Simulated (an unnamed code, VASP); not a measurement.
## BN: VASP beside the unnamed code

```
B N
1.0
     2.50399    0.00000    0.00000
    -1.25200    2.16852    0.00000
     0.00000    0.00000    6.66120
B N
2 2
Direct
  0.31997 0.65688 0.25000
  0.68003 0.34312 0.75000
  0.34668 0.67643 0.75000
  0.65332 0.32357 0.25000
```

Change from the starting cell: mode 4 (47.7 1/cm) frozen in, largest displacement -0.030 Å.

Alike in both runs: task single point; functional r2SCAN; k mesh 12 × 12 × 4; occupations gaussian, width 0.05 eV; no spin polarisation.

```csv
,VASP,unnamed code
version,VASP 6.6.1,unnamed code
potentials or method,"VASP PAW PBE potentials, release 64 (B, N)","scalar-relativistic, plane waves, PAW"
plane-wave cutoff (eV),520,500
valence electrons in the cell,16,16
```

|  | VASP | unnamed code | unnamed code less VASP |
| --- | --- | --- | --- |
| gap on the k mesh at the Fermi level (eV) | 4.75 | 4.72 | -0.037 |
| least direct gap on the mesh (eV) | 5.17 | 5.13 | -0.034 |
| pressure (GPa) | -0.2 | -0.6 | -0.39 |
| traceless stress, the component that is largest in VASP (GPa) | 0.80 | 1.46 | +0.669 |

VASP's potentials were made for PBE, not for r2SCAN.

Time and hardware:

|  | VASP | unnamed code |
| --- | --- | --- |
| wall time | not given | 5.2 s |
| run on | 1 core | 2 threads |
| processor | AMD EPYC 9R45 (Zen 5) | virtual AMD Turin (Zen 5) |
| launch command | `mpirun -np 1 vasp_std > vasp.out` | `dft run input.yaml --threads 2 --pin off --max-ram 5120MiB --backend cpu --events-out ev --progress --plain --runs-dir out` |

Each time is that of a single run on a shared host, so it is rough. A time includes anything else that the run computed. The unnamed code was a development build.
